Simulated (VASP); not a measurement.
ZrB2: single point with r2SCAN

Crystal: ZrB2.

```
Zr B
1.0
     3.16747    0.00000    0.00000
    -1.58374    2.74311    0.00000
     0.00000    0.00000    3.55140
Zr B
1 2
Direct
  0.00000 0.00000 0.00000
  0.33333 0.66667 0.50000
  0.66667 0.33333 0.50000
```

```
Program             : VASP 6.6.1
Task                : single point
Functional          : r2SCAN
Potentials or basis : VASP PAW PBE potentials, release 64 (Zr_sv, B)
Cutoff              : 520 eV
k mesh              : 21 × 21 × 16
Occupations         : gaussian, width 0.1 eV
Spin                : no spin polarisation
```

| Quantity | Value |
| --- | --- |
| Pressure | 0.1 GPa |
| Band gap on the k mesh | zero (bands 9 and 10 overlap by 1.10 eV) |

Levels at points of the mesh, in eV from the Fermi level:
```
           k point  band 7  band 8  band 9  band 10  band 11  band 12
(0.00, 0.00, 0.00)   -2.81   -2.75   -2.73     3.53     3.53     4.30
(0.00, 0.00, 0.50)   -1.10   -1.10    0.34     0.34     0.78     0.78
```

It took 4.4 min on 1 thread of Intel(R) Xeon(R) 6975P-C (Granite Rapids) (shared host), peak memory 0.32 GiB.

Caveat: the PAW data sets were made with another functional, which shifts forces and pressure a little.
